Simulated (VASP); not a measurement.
# KCaF3 (Pm-3m) in VASP: further runs

KCaF3 is run at these levels: LDA; tasks: single point.

Program: VASP 6.6.1. These are calculated values, not measurements. Logs are shortened: lines on timing, memory, paths and dates and some standing lists are left out, and cuts for length are marked.

**1. The cell of the first run**

Symmetry: Pm-3m, No. 221, cubic system. The conventional cell has a = 4.327 Å, b = 4.327 Å, c = 4.327 Å, α = 90.00°, β = 90.00°, γ = 90.00°. K (site symmetry m-3m) has 12 F at 3.06 Å and 8 Ca at 3.75 Å within 4.0 Å. Within 2.9 Å of Ca (site symmetry m-3m) lie 6 F at 2.16 Å. Within 2.9 Å of F (site symmetry 4/mmm) lie 2 Ca at 2.16 Å.

**2. Single point, LDA**

File INCAR:

```
PREC     = Accurate       # precision mode
ENCUT    = 600            # plane-wave cutoff, eV
EDIFF    = 1E-6           # SCF threshold, eV
ISMEAR   = 0              # smearing method
SIGMA    = 0.01           # smearing width, eV
LREAL    = F              # projectors in reciprocal space
LASPH    = T              # aspherical terms in the spheres
NELM     = 120            # most SCF steps
ALGO     = Normal         # electronic algorithm
ISIF     = 2              # what is computed and relaxed
LWAVE    = F              # write WAVECAR
LCHARG   = F              # write CHGCAR
GGA      = CA             # functional
NBANDS   = 28             # bands
GGA_COMPAT= F
```

File KPOINTS:

```
regular mesh
0
Gamma
  4 4 4
```

File POSCAR:

```
KCaF3
1.0
    4.3270588777      0.0000000000      0.0000000000
    0.0000000000      4.3270588777      0.0000000000
    0.0000000000      0.0000000000      4.3270588777
K Ca F
1 1 3
Direct
    0.5000000000      0.5000000000      0.5000000000
    0.0000000000      0.0000000000      0.0000000000
    0.0000000000      0.5000000000      0.0000000000
    0.0000000000      0.0000000000      0.5000000000
    0.5000000000      0.0000000000      0.0000000000
```

Potentials or basis: VASP PAW LDA potentials, release 64 (K_sv, Ca_sv, F).

Launch:

```sh
$ cat potpaw_LDA.64/K_sv/POTCAR potpaw_LDA.64/Ca_sv/POTCAR potpaw_LDA.64/F/POTCAR > POTCAR
$ mpirun -np 1 vasp_std > vasp.out
```

OUTCAR:

```text
PREC = Accurate
   ENCUT = 600
   EDIFF = 1E-6
   ISMEAR = 0
   LREAL = F
   LASPH = T
   NELM = 120
   ISIF = 2
   GGA = CA

 ion  position               nearest neighbor table
   1  0.500  0.500  0.500-
   2  0.000  0.000  0.000-   3 2.16   4 2.16   5 2.16   4 2.16   3 2.16   5 2.16
   3  0.000  0.500  0.000-   2 2.16   2 2.16
   4  0.000  0.000  0.500-   2 2.16   2 2.16
   5  0.500  0.000  0.000-   2 2.16   2 2.16

  LATTYP: Found a simple cubic cell.
 ALAT       =     4.3270588777

  Lattice vectors:

 A1 = (   4.3270588777,   0.0000000000,   0.0000000000)
 A2 = (   0.0000000000,   4.3270588777,   0.0000000000)
 A3 = (   0.0000000000,   0.0000000000,   4.3270588777)

Analysis of symmetry for initial positions (statically):
=====================================================================
 Subroutine PRICEL returns:
 Original cell was already a primitive cell.

 Routine SETGRP: Setting up the symmetry group for a
 simple cubic supercell.

 Subroutine GETGRP returns: Found 48 space group operations
 (whereof 48 operations were pure point group operations)
 out of a pool of 48 trial point group operations.

The static configuration has the point symmetry O_h .

Analysis of symmetry for dynamics (positions and initial velocities):
=====================================================================
 Subroutine PRICEL returns:
 Original cell was already a primitive cell.

 Routine SETGRP: Setting up the symmetry group for a
 simple cubic supercell.

 Subroutine GETGRP returns: Found 48 space group operations
 (whereof 48 operations were pure point group operations)
 out of a pool of 48 trial point group operations.

The dynamic configuration has the point symmetry O_h .

 Subroutine INISYM returns: Found 48 space group operations
 (whereof 48 operations are pure point group operations),
 and found     1 'primitive' translations

----------------------------------------------------------------------------------------

                                     Primitive cell

  volume of cell :      81.0174

  direct lattice vectors                    reciprocal lattice vectors
     4.327058878  0.000000000  0.000000000     0.231103858  0.000000000  0.000000000
     0.000000000  4.327058878  0.000000000     0.000000000  0.231103858  0.000000000
     0.000000000  0.000000000  4.327058878     0.000000000  0.000000000  0.231103858

  length of vectors
     4.327058878  4.327058878  4.327058878     0.231103858  0.231103858  0.231103858

  position of ions in fractional coordinates (direct lattice)
     0.500000000  0.500000000  0.500000000
     0.000000000  0.000000000  0.000000000
     0.000000000  0.500000000  0.000000000
     0.000000000  0.000000000  0.500000000
     0.500000000  0.000000000  0.000000000

  ion indices of the primitive-cell ions
   primitive index   ion index
                 1           1
                 2           2
                 3           3
                 4           4
                 5           5

----------------------------------------------------------------------------------------

 KPOINTS: regular mesh

Automatic generation of k-mesh.
 Grid dimensions read from file:
 generate k-points for:    4    4    4

 Generating k-lattice:

  Cartesian coordinates                     Fractional coordinates (reciprocal lattice)
     0.057775964  0.000000000  0.000000000     0.250000000  0.000000000  0.000000000
     0.000000000  0.057775964  0.000000000     0.000000000  0.250000000  0.000000000
     0.000000000  0.000000000  0.057775964     0.000000000  0.000000000  0.250000000

  Length of vectors
     0.057775964  0.057775964  0.057775964

  Shift w.r.t. Gamma in fractional coordinates (k-lattice)
     0.000000000  0.000000000  0.000000000

 Subroutine IBZKPT returns following result:
 ===========================================

 Found     10 irreducible k-points:

 Following reciprocal coordinates:
            Coordinates               Weight
  0.000000  0.000000  0.000000      1.000000
  0.250000  0.000000  0.000000      6.000000
  0.500000  0.000000  0.000000      3.000000
  0.250000  0.250000  0.000000     12.000000
  0.500000  0.250000  0.000000     12.000000
  0.500000  0.500000  0.000000      3.000000
  0.250000  0.250000  0.250000      8.000000
  0.500000  0.250000  0.250000     12.000000
  0.500000  0.500000  0.250000      6.000000
  0.500000  0.500000  0.500000      1.000000
   k-points           NKPTS =     10   k-points in BZ     NKDIM =     10   number of bands    NBANDS=     28
   number of dos      NEDOS =    301   number of ions     NIONS =      5
   total plane-waves  NPLWV =  46656
   dimension x,y,z NGX =    36 NGY =   36 NGZ =   36
   dimension x,y,z NGXF=    72 NGYF=   72 NGZF=   72
   ions per type =               1   1   3
   NGX,Y,Z   is equivalent  to a cutoff of  13.83, 13.83, 13.83 a.u.
   NGXF,Y,Z  is equivalent  to a cutoff of  27.66, 27.66, 27.66 a.u.
 SYSTEM =  unknown system
   PREC   = accura    normal or accurate (medium, high low for compatibility)
   ISTART =      0    job   : 0-new  1-cont  2-samecut
   ICHARG =      2    charge: 1-file 2-atom 10-const
   ISPIN  =      1    spin polarized calculation?
   LNONCOLLINEAR =      F non collinear calculations
   LSORBIT =      F    spin-orbit coupling
   LASPH  =      T    aspherical Exc in radial PAW
   ENCUT  =  600.0 eV  44.10 Ry    6.64 a.u.   8.64  8.64  8.64*2*pi/ulx,y,z
   NELM   =    120;   NELMIN=  2; NELMDL= -5     # of ELM steps
   EDIFF  = 0.1E-05   stopping-criterion for ELM
   LREAL  =      F    real-space projection
   EDIFFG = 0.1E-04   stopping-criterion for IOM
   NSW    =      0    number of steps for IOM
   IBRION =     -1    ionic relax: 0-MD 1-quasi-New 2-CG
   NFREE  =      0    steps in history (QN), initial steepest desc. (CG)
   ISIF   =      2    stress and relaxation
   ISYM   =      2    0-nonsym 1-usesym 2-fastsym
   POTIM  = 0.5000    time-step for ionic-motion
   TEBEG  =    0.0;   TEEND  =   0.0 temperature during run
   PSTRESS=    0.0 pullay stress
   NELECT =      40.0000    total number of electrons
   NUPDOWN=      -1.0000    fix difference up-down
   EMIN   =  10.00;   EMAX   =-10.00  energy-range for DOS
   EFERMI =   0.00;   METHOD = LEGACY
   ISMEAR =     0;   SIGMA  =   0.01  broadening in eV -4-tet -1-fermi 0-gaus
   EFERMI_NEDOS =   21; number of points for ismear=-14 and -15
   IALGO  =     38    algorithm
   IMIX   =      4    mixing-type and parameters
     AMIX     =   0.40;   BMIX     =  1.00
     AMIX_MAG =   1.60;   BMIX_MAG =  1.00
  volume/ion in A,a.u.               =      16.20       109.35
  Fermi-wavevector in a.u.,A,eV,Ry     =   1.293904  2.445124 22.778701  1.674187
  Thomas-Fermi vector in A             =   2.425520
   LORBIT       =      0    0 simple, 1 ext, 2 COOP (PROOUT), +10 PAW based schemes
   GGA     = CA    functional components
   LHFCALC =     F    Hartree Fock is set to
   AEXX    =    0.0000 exact exchange contribution
   IVDW    =     0    specifies the selected vdW correction
   LEPSILON=     F    determine dielectric tensor
   LRPA    =     F    only Hartree local field effects (RPA)
 non-spin polarized calculation
 Gauss-broadening in eV      SIGMA  =   0.01
  energy-cutoff  :      600.00
  volume of cell :       81.02
 maximum number of plane-waves:      2730
 NGX is ok and might be reduce to    36

 number of electron      39.9999968 magnetization

 Free energy of the ion-electron system (eV)
  ---------------------------------------------------
  ext. energy  EPLUGINS =         0.00000000
  ---------------------------------------------------
  free energy    TOTEN  =       -27.76784606 eV

  energy without entropy =      -27.76784606  energy(sigma->0) =      -27.76784606

 E-fermi :  -2.4761     XC(G=0):  -9.6364

 val. band max:       -2.6288702025   @ k =   0.5000   0.5000   0.5000
 cond. band min:       3.6434974270   @ k =   0.0000   0.0000   0.0000
 fundamental gap:      6.2723676295
 Fermi energy:        -2.4761246053

 k-point     1 :       0.0000    0.0000    0.0000
  band No.  band energies     occupation
      1     -36.9406      2.00000
      2     -28.5469      2.00000
      3     -21.5092      2.00000
      4     -21.3972      2.00000
      5     -21.3972      2.00000
      6     -18.5047      2.00000
[... 20 lines left out ...]
     27       9.2402      0.00000
     28       9.2402      0.00000

 k-point     2 :       0.2500    0.0000    0.0000
  band No.  band energies     occupation
      1     -36.9356      2.00000
      2     -28.5438      2.00000
      3     -21.7729      2.00000
      4     -21.4752      2.00000
      5     -21.3952      2.00000
      6     -18.5000      2.00000
[... 20 lines left out ...]
     27       9.1437      0.00000
     28       9.4487      0.00000

 k-point     3 :       0.5000    0.0000    0.0000
  band No.  band energies     occupation
      1     -36.9306      2.00000
      2     -28.5406      2.00000
      3     -22.0337      2.00000
      4     -21.4859      2.00000
      5     -21.3932      2.00000
      6     -18.4954      2.00000
[... 20 lines left out ...]
     27       8.9352      0.00000
     28       8.9755      0.00000

 k-point     4 :       0.2500    0.2500    0.0000
  band No.  band energies     occupation
      1     -36.9306      2.00000
      2     -28.5406      2.00000
      3     -21.7902      2.00000
      4     -21.7561      2.00000
      5     -21.4324      2.00000
      6     -18.4956      2.00000
[... 20 lines left out ...]
     27       8.8211      0.00000
     28       9.2357      0.00000

 k-point     5 :       0.5000    0.2500    0.0000
  band No.  band energies     occupation
      1     -36.9256      2.00000
      2     -28.5374      2.00000
      3     -22.0354      2.00000
      4     -21.7757      2.00000
      5     -21.4332      2.00000
      6     -18.4912      2.00000
[... 20 lines left out ...]
     27       8.4975      0.00000
     28       9.5793      0.00000

 k-point     6 :       0.5000    0.5000    0.0000
  band No.  band energies     occupation
      1     -36.9206      2.00000
      2     -28.5343      2.00000
      3     -22.0371      2.00000
      4     -22.0371      2.00000
      5     -21.4322      2.00000
      6     -18.4870      2.00000
[... 20 lines left out ...]
     27       8.7354      0.00000
     28       9.8399      0.00000

 k-point     7 :       0.2500    0.2500    0.2500
  band No.  band energies     occupation
      1     -36.9256      2.00000
      2     -28.5376      2.00000
      3     -21.8048      2.00000
      4     -21.7524      2.00000
      5     -21.7524      2.00000
      6     -17.9686      2.00000
[... 20 lines left out ...]
     27       9.1317      0.00000
     28       9.2913      0.00000

 k-point     8 :       0.5000    0.2500    0.2500
  band No.  band energies     occupation
      1     -36.9206      2.00000
      2     -28.5346      2.00000
      3     -22.0338      2.00000
      4     -21.7886      2.00000
      5     -21.7487      2.00000
      6     -17.9607      2.00000
[... 20 lines left out ...]
     27       8.5421      0.00000
     28      10.1474      0.00000

 k-point     9 :       0.5000    0.5000    0.2500
  band No.  band energies     occupation
      1     -36.9157      2.00000
      2     -28.5318      2.00000
      3     -22.0323      2.00000
      4     -22.0323      2.00000
      5     -21.7642      2.00000
      6     -17.9531      2.00000
[... 20 lines left out ...]
     27       9.1475      0.00000
     28       9.7542      0.00000

 k-point    10 :       0.5000    0.5000    0.5000
  band No.  band energies     occupation
      1     -36.9107      2.00000
      2     -28.5294      2.00000
      3     -22.0274      2.00000
      4     -22.0274      2.00000
      5     -22.0274      2.00000
      6     -17.4736      2.00000
[... 20 lines left out ...]
     27       8.7385      0.00000
     28      10.1164      0.00000

------------------------ aborting loop because EDIFF is reached ----------------------------------------

  FORCE on cell =-STRESS in cart. coord.  units (eV):
  Direction    XX          YY          ZZ          XY          YZ          ZX
  --------------------------------------------------------------------------------------
  -------------------------------------------------------------------------------------
  Total        0.0417751      0.0417751      0.0417751     -0.0000000      0.0000000     -0.0000000
  in kB        0.8261334      0.8261334      0.8261334     -0.0000000      0.0000000     -0.0000000
  external PRESSURE =       0.8261334 kB  Pullay stress =       0.0000000 kB

 VOLUME and BASIS-vectors are now :
 -----------------------------------------------------------------------------
  energy-cutoff  :      600.00
  volume of cell :       81.02
      direct lattice vectors                 reciprocal lattice vectors
     4.327058878  0.000000000  0.000000000     0.231103858  0.000000000  0.000000000
     0.000000000  4.327058878  0.000000000     0.000000000  0.231103858  0.000000000
     0.000000000  0.000000000  4.327058878     0.000000000  0.000000000  0.231103858

 POSITION                                       TOTAL-FORCE (eV/Angst)
 -----------------------------------------------------------------------------------
      2.16353      2.16353      2.16353         0.000000      0.000000      0.000000
      0.00000      0.00000      0.00000         0.000000      0.000000      0.000000
      0.00000      2.16353      0.00000         0.000000      0.000000      0.000000
      0.00000      0.00000      2.16353         0.000000      0.000000      0.000000
      2.16353      0.00000      0.00000         0.000000      0.000000      0.000000
 -----------------------------------------------------------------------------------
    total drift:                                0.000000      0.000000     -0.000000

  FREE ENERGIE OF THE ION-ELECTRON SYSTEM (eV)
  ---------------------------------------------------
  free  energy   TOTEN  =       -27.7678460648 eV

  energy  without entropy=      -27.7678460648  energy(sigma->0) =      -27.76784606
```

Wall time 46 s (1 thread of Intel Xeon (Emerald Rapids), shared host); peak memory 0.18 GiB.

Results:

```
Free energy            : -27.7678 eV
Pressure               : 0.1 GPa
Band gap on the k mesh : 6.27 eV (least direct gap 6.37 eV)
```

**3. Single point, LDA**

This run uses another cell than the first one, of 19.80 Å³/atom.

File INCAR:

```
PREC = Accurate
ENCUT = 600
EDIFF = 1E-6
ISMEAR = 0
SIGMA = 0.01
LREAL = False
LASPH = True
NELM = 120
ALGO = Normal
ISIF = 2
LWAVE = False
LCHARG = False
GGA = CA
NBANDS = 28
GGA_COMPAT = False
```

File KPOINTS:

```
Automatic mesh
0
Gamma
  4 4 4
```

POSCAR, as its differences from that of step 2:

```diff
@@ -2,5 +2,5 @@
 1.0
-    4.3270588777      0.0000000000      0.0000000000
-    0.0000000000      4.3270588777      0.0000000000
-    0.0000000000      0.0000000000      4.3270588777
+    4.6263966327      0.0000000000      0.0000000000
+    0.0000000000      4.6263966327      0.0000000000
+    0.0000000000      0.0000000000      4.6263966327
 K Ca F
```

Potentials or basis: VASP PAW LDA potentials, release 64 (K_sv, Ca_sv, F).

Launch:

```sh
$ cat potpaw_LDA.64/K_sv/POTCAR potpaw_LDA.64/Ca_sv/POTCAR potpaw_LDA.64/F/POTCAR > POTCAR
$ mpirun -np 1 vasp_std > vasp.out
```

Wall time 44 s (1 thread of Intel Xeon 8481C, shared host); peak memory 0.22 GiB.

It converged, with:

| Property | Result |
| --- | --- |
| Free energy | -27.2641 eV |
| Pressure | -7.9 GPa |
| Band gap on the k mesh | 5.41 eV (least direct gap 5.61 eV) |

Levels at points of the mesh, in eV from the valence-band top:
| k point | band 17 | band 18 | band 19 | band 20 | band 21 | band 22 | band 23 | band 24 |
| --- | --- | --- | --- | --- | --- | --- | --- | --- |
| (0.00, 0.00, 0.00) | -0.33 | -0.21 | -0.21 | -0.21 | 5.41 | 8.35 | 8.35 | 8.35 |
| (0.50, 0.00, 0.00) | -0.55 | -0.44 | -0.26 | -0.26 | 7.44 | 7.90 | 8.65 | 8.98 |
| (0.50, 0.50, 0.00) | -0.58 | -0.52 | -0.52 | -0.01 | 8.38 | 8.78 | 8.83 | 8.83 |
| (0.50, 0.50, 0.50) | -1.14 | 0.00 | 0.00 | 0.00 | 9.14 | 9.14 | 9.14 | 9.24 |

Caveat: the cell stands under tension. A k mesh can miss the band edges.

**4. Single point, LDA**

This run uses another cell than the first one, of 18.90 Å³/atom.

File INCAR:

```
  PREC = Accurate
  ENCUT = 600
  EDIFF = 1E-6
  ISMEAR = 0
  SIGMA = 0.01
  LREAL = False
  LASPH = True
  NELM = 120
  ALGO = Normal
  ISIF = 2
  LWAVE = False
  LCHARG = False
  GGA = CA
  NBANDS = 28
  GGA_COMPAT = False
```

KPOINTS is that of step 3.

POSCAR, as its differences from that of step 3:

```diff
@@ -2,5 +2,5 @@
 1.0
-    4.6263966327      0.0000000000      0.0000000000
-    0.0000000000      4.6263966327      0.0000000000
-    0.0000000000      0.0000000000      4.6263966327
+    4.5552099786      0.0000000000      0.0000000000
+    0.0000000000      4.5552099786      0.0000000000
+    0.0000000000      0.0000000000      4.5552099786
 K Ca F
```

Launch:

```sh
$ cat potpaw_LDA.64/K_sv/POTCAR potpaw_LDA.64/Ca_sv/POTCAR potpaw_LDA.64/F/POTCAR > POTCAR
$ mpirun -np 1 vasp_std > vasp.out
```

Run time: 31 s. Hardware: 1 thread of AMD EPYC (Zen 3), shared host; peak memory 0.16 GiB.

Results (log left out):

```yaml
Free_energy: -27.4643 eV
Pressure: -6.8 GPa
Band_gap_on_the_k_mesh: 5.59 eV (least direct gap 5.78 eV)
```

Levels at points of the mesh, in eV from the valence-band top:
| k point | band 17 | band 18 | band 19 | band 20 | band 21 | band 22 | band 23 | band 24 |
| --- | --- | --- | --- | --- | --- | --- | --- | --- |
| (0.00, 0.00, 0.00) | -0.36 | -0.19 | -0.19 | -0.19 | 5.59 | 8.52 | 8.52 | 8.52 |
| (0.50, 0.00, 0.00) | -0.59 | -0.47 | -0.26 | -0.26 | 7.66 | 8.18 | 8.85 | 9.23 |
| (0.50, 0.50, 0.00) | -0.55 | -0.55 | -0.54 | -0.01 | 8.64 | 9.01 | 9.05 | 9.05 |
| (0.50, 0.50, 0.50) | -1.22 | 0.00 | 0.00 | 0.00 | 9.31 | 9.31 | 9.31 | 9.54 |

Caveat: the cell stands under tension.

**5. The runs side by side**

```tsv
cell	gap on the mesh (eV)	pressure (GPa)
a = 4.327 Å, 5 atoms	6.27	0.1
a = 4.626 Å, 5 atoms	5.41	-7.9
a = 4.555 Å, 5 atoms	5.59	-6.8
```

Alike in all rows: task single point; level LDA; potentials or basis VASP PAW LDA potentials, release 64 (K_sv, Ca_sv, F); no spin polarisation; k mesh 4 × 4 × 4; cutoff (eV) 600; smearing gaussian 0.01 eV.

Caveats: the cell stands under tension (at least some runs).

Absolute energies hang on the potentials; compare differences alone.
